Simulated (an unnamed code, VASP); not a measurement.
**One calculation of Co, two programs**

```
Co
1.0
     2.32699    0.00000    0.00000
     0.00000    2.32699    0.00000
     0.00000    0.00000    2.32699
Co
1
Direct
  0.00000 0.00000 0.00000
```

Alike in both runs: functional r2SCAN; k mesh 14 × 14 × 14; occupations fermi-dirac, width 0.05 eV; collinear spin.

The unnamed code relaxed the structure, and its values are those at the end. VASP's run is a single point on that final structure, the one shown.

```csv
,VASP,unnamed code
version,VASP 6.6.1,unnamed code
potentials or method,"VASP PAW PBE potentials, release 64 (Co)","plane waves (500 eV) with PAW, scalar-relativistic"
plane-wave cutoff (eV),520,500
valence electrons in the cell,9,17
```

The unnamed code gave:

| Item | Value |
| --- | --- |
| pressure (GPa) | 0.0 |
| net moment per atom (μB) | 2.04 |
| size of the moment on the site where the two differ most (μB) | 2.09 |

Problem. Which values does VASP return?

Solution. Pressure (GPa): -0.1; net moment per atom (μB): 2.03; size of the moment on the site where the two differ most (μB): 2.07.

VASP's potentials were made for PBE, not for r2SCAN. Site moments also hang on the region over which each program counts them. VASP's potentials hold 9 valence electrons a cell and the unnamed code's 17, so a difference there can come from the potentials and not from the codes.

How long it took:

|  | unnamed code | VASP |
| --- | --- | --- |
| wall time | 76 s | not given |
| run on | 1 thread | 1 core |
| processor | Intel Xeon Platinum 8259CL (Skylake/Cascade Lake) | Intel Xeon 8259CL |
| launch command | `dft run input.yaml --threads 1 --pin off --max-ram 3584MiB --backend cpu --events-out ev --progress --plain --runs-dir out` | `mpirun -np 1 vasp_std > vasp.out` |

Each run was timed once on a host shared with other jobs, which can slow it. The unnamed code's time covers its whole relaxation, of 7 steps. The unnamed code was a development build. These times show the scale of the cost.
